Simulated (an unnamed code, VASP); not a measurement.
**VO2: VASP beside the unnamed code**

File INCAR:

```
PREC = Accurate
ENCUT = 600
EDIFF = 1E-6
ISMEAR = -1
SIGMA = 0.05
LREAL = F
LASPH = T
NELM = 200
ALGO = Normal
ISIF = 2
LWAVE = F
LCHARG = T
ISPIN = 2
MAGMOM = 2 2 0 0 0 0
LORBIT = 11
LMAXMIX = 4
GGA = B5
ALDAX = 1.0
AGGAX = 1.0
AGGAC = 1.0
ALDAC = 0.0
IVDW = 12
VDW_S6 = 1.0
VDW_S8 = 2.6996
VDW_A1 = 0.4298
VDW_A2 = 4.2359
LELF = T
LVHAR = T
NBANDS = 38
GGA_COMPAT = F
```

Contents of KPOINTS:

```
Automatic mesh
0
Gamma
  6 6 9
```

POSCAR

```
VO2
1.0
    4.5072020454      0.0000000000      0.0000000000
    0.0000000000      4.5072020454      0.0000000000
    0.0000000000      0.0000000000      3.0444500000
V O
2 4
Direct
    0.5000000000      0.5000000000      0.5000000000
    0.0000000000      0.0000000000      0.0000000000
    0.2003580000      0.7996420000      0.5000000000
    0.7996420000      0.2003580000      0.5000000000
    0.7003580000      0.7003580000      0.0000000000
    0.2996420000      0.2996420000      0.0000000000
```

input.yaml

```yaml
crystal:
  lattice:
    - [4.5072020454, 0.0, 0.0]
    - [0.0, 4.5072020454, 0.0]
    - [0.0, 0.0, 3.04445]
  atoms:
    - { symbol: V, position: [0.5, 0.5, 0.5], spin: 2.0 }
    - { symbol: V, position: [0.0, 0.0, 0.0], spin: 2.0 }
    - { symbol: O, position: [0.200358, 0.799642, 0.5] }
    - { symbol: O, position: [0.799642, 0.200358, 0.5] }
    - { symbol: O, position: [0.700358, 0.700358, 0.0] }
    - { symbol: O, position: [0.299642, 0.299642, 0.0] }
hamiltonian:
  xc: blyp
  pseudopotentials: { kind: paw }
  dispersion: d3bj
magnetization:
  spin_polarized: true
kpoints:
  mp_grid: { grid: [6, 6, 9] }
scf:
  occupations: { method: fermi_dirac, width: 0.05 }
output:
  forces: true
  stress: true
  eigenvalues: true
```

Alike in both runs: task single point; functional BLYP; dispersion D3(BJ); k mesh 6 × 6 × 9; occupations fermi-dirac, width 0.05 eV; collinear spin.

|  | VASP | unnamed code |
| --- | --- | --- |
| version | VASP 6.6.1 | unnamed code |
| potentials or method | VASP PAW PBE potentials, release 64 (V_sv, O) | unnamed-code PAW |
| plane-wave cutoff (eV) | 600 | 420 |
| valence electrons in the cell | 50 | 50 |

```csv
,VASP,unnamed code,unnamed code less VASP
gap on the k mesh at the Fermi level (eV),none,none,-
pressure (GPa),-10.0,-10.7,-0.68
"traceless stress, the component that is largest in VASP (GPa)",-10.77,-10.83,-0.068
rms of the force components (eV/Å),0.095,0.088,-0.0068
net moment per atom (μB),0.33,0.33,0.000
size of the moment on the site where the two differ most (μB),1.07,0.86,-0.213
```

VASP's potentials were made for PBE, not for BLYP. Site moments also hang on the region over which each program counts them. Atom by atom the forces differ by 0.007 eV/Å (rms over components). A gap of «none» marks a metal or a gap that the smearing closes.

Time and hardware:

- unnamed code: 32 s of wall time on 2 threads of an Intel Xeon at 2.5 GHz (Skylake/Cascade Lake), started by `dft run input.yaml --threads 2 --pin off --max-ram 5120MiB --backend cpu --events-out ev --progress --plain --runs-dir out`.

Each run was timed once on a host shared with other jobs, which can slow it. A time includes anything else that the run computed. The unnamed code was a development build. These times show the scale of the cost.
